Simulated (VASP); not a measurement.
A run of VASP 6.6.1 is set up as follows.

Contents of INCAR:

```
SYSTEM = BaO
ALGO = Normal ; EDIFF = 1E-6
ENCUT = 600 ; GGA = PE
GGA_COMPAT = .FALSE. ; ISIF = 2
ISMEAR = 0 ; LASPH = .TRUE.
LCHARG = .FALSE. ; LREAL = .FALSE.
LWAVE = .FALSE. ; NBANDS = 15
NELM = 120 ; PREC = Accurate
SIGMA = 0.01
```

File KPOINTS:

```
k-points
0
G
  6 6 6
  0 0 0
```

Contents of POSCAR:

```
BaO
1.0
    0.0000000000      2.7719426831      2.7719426831
    2.7719426831      0.0000000000      2.7719426831
    2.7719426831      2.7719426831      0.0000000000
Ba O
1 1
Direct
    0.0000000000      0.0000000000      0.0000000000
    0.5000000000      0.5000000000      0.5000000000
```

Potentials or basis: VASP PAW PBE potentials, release 64 (Ba_sv, O).

Run with:

```bash
$ cat potpaw_PBE.64/Ba_sv/POTCAR potpaw_PBE.64/O/POTCAR > POTCAR
$ mpirun -np 1 vasp_std > vasp.out
```

Q: What does it give for the pressure?

A: 2.8 GPa.

Q: Predict the band gap on the k mesh.

A: 1.98 eV, direct.

Caveat: spin-orbit coupling is left out, which moves the levels of the heavy elements. A k mesh can miss the band edges.

The PBE single point behind this (2 atoms in its input) took 11 s of wall time on one MPI rank of AMD EPYC 7R43 (Zen 3). The host was shared with other jobs.
